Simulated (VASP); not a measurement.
Write the native input for VASP 6.6.1 that does the following.

```yaml
Task: single point
Functional: revPBE
Dispersion: D3(BJ)
Potentials_or_basis: VASP PAW PBE potentials, release 64 (Pt)
Cutoff: 500 eV
k_mesh: 12 × 12 × 12
Occupations: methfessel-paxton, width 0.1 eV
Spin: no spin polarisation
Dipole_correction: no
Further_INCAR_settings: ALGO = Normal; EDIFF = 1e-06; NBANDS = 11
```

The structure of Pt lies in POSCAR:

```
Pt
1.0
    0.0000000000      1.9534819386      1.9534819386
    1.9534819386      0.0000000000      1.9534819386
    1.9534819386      1.9534819386      0.0000000000
Pt
1
Direct
    0.0000000000      0.0000000000      0.0000000000
```

One way to write it, as run:

INCAR

```
SYSTEM = Pt
PREC = Accurate
ENCUT = 500
EDIFF = 1E-6
ISMEAR = 1
SIGMA = 0.1
LREAL = .False.
LASPH = .True.
NELM = 120
ALGO = Normal
ISIF = 2
LWAVE = .False.
LCHARG = .False.
GGA = RE
IVDW = 12
NBANDS = 11
GGA_COMPAT = .False.
```

KPOINTS

```
Automatic mesh
0
Gamma
  12 12 12
  0 0 0
```

Potentials or basis: VASP PAW PBE potentials, release 64 (Pt).

The run is started by

```console
$ cat potpaw_PBE.64/Pt/POTCAR > POTCAR
$ mpirun -np 1 vasp_std > vasp.out
```

It gave:

```yaml
Pressure: -0.5 GPa
Band_gap_on_the_k_mesh: zero (bands 5 and 6 overlap by 2.28 eV)
Dispersion_energy_per_atom: -1.488 eV
```

Caveat: the dispersion term is far too large for a dense solid, which distorts pressure and volume; the PAW data sets were made with another functional, which shifts forces and pressure a little; spin-orbit coupling is left out, which moves the levels of the heavy elements.

Run time: 7.9 s on 1 thread of Intel Xeon 8481C, with other jobs on the host, peak memory 0.14 GiB.
